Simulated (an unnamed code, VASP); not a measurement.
**Two plane-wave programs on SiSO**

Contents of INCAR:

```
PREC = Accurate
ENCUT = 520
EDIFF = 1E-7
ISMEAR = 0
SIGMA = 0.01
LREAL = F
LASPH = T
NELM = 60
ALGO = Normal
ISIF = 2
LWAVE = F
LCHARG = T
LDIPOL = T
IDIPOL = 3
DIPOL = 0.5 0.5 0.317
GGA = PE
LELF = T
LVHAR = T
LVACPOTAV = T
NBANDS = 15
```

Contents of KPOINTS:

```
Automatic mesh
0
Gamma
  12 12 1
```

The input POSCAR:

```
SiSO
1.0
    2.9902932299      0.0000000000      0.0000000000
   -1.4951466149      2.5896699019      0.0000000000
    0.0000000000      0.0000000000     28.4059763536
Si O S
1 1 1
Direct
    0.0000000000      0.0000000000      0.3227333568
    0.3333333333      0.6666666667      0.3529197304
    0.6666666667      0.3333333333      0.2748511188
```

Input for the unnamed code:

```yaml
crystal:
  lattice:
    - [2.9902932299, 0.0, 0.0]
    - [-1.4951466149, 2.5896699019, 0.0]
    - [0.0, 0.0, 28.4059763536]
  atoms:
    - { symbol: Si, position: [0.0, 0.0, 0.3227333568] }
    - { symbol: O, position: [0.3333333333, 0.6666666667, 0.3529197304] }
    - { symbol: S, position: [0.6666666667, 0.3333333333, 0.2748511188] }
  periodic: [true, true, false]
kpoints:
  mp_grid: { grid: [12, 12, 1] }
  band_path:
    path: [[0.0, 0.0, 0.0], [0.5, 0.0, 0.0], [0.3333333333, 0.3333333333, 0.0]]
    npoints: 1
hamiltonian:
  xc: pbe
scf:
  occupations: { method: fixed }
  n_extra_bands: 4
output:
  forces: true
  stress: true
  eigenvalues: true
```

Alike in both runs: task single point; functional PBE; k mesh 12 × 12 × 1; no spin polarisation.

|  | VASP | unnamed code |
| --- | --- | --- |
| version | VASP 6.6.1 | unnamed code |
| potentials or method | VASP PAW PBE potentials, release 64 (Si, O, S) | plane waves, PAW |
| plane-wave cutoff (eV) | 520 | 420 |
| occupations | gaussian, width 0.01 eV | fixed |
| valence electrons in the cell | 16 | 16 |

The unnamed code gave:

* gap on the k mesh at the Fermi level (eV): 1.35
* rms of the force components (eV/Å): 0.177

Task: Estimate VASP's values.

Result: gap on the k mesh at the Fermi level (eV): 1.34; rms of the force components (eV/Å): 0.171.

Atom by atom the forces differ by 0.022 eV/Å (rms over components).

How long it took:

|  | unnamed code | VASP |
| --- | --- | --- |
| wall time | 5.2 s | not given |
| run on | 2 threads | 1 core |
| processor | Arm Neoverse V1 | Intel Xeon Platinum 8488C (Sapphire Rapids) |
| launch command | `dft run input.yaml --threads 2 --pin off --max-ram 2764MiB --backend cpu --events-out ev --progress --plain --runs-dir out` | `mpirun -np 1 vasp_std > vasp.out` |

Each run was timed once on a shared host, so it is rough. A run may also have computed things that aren't shown. The unnamed code was a development build. These times show the scale of the cost.
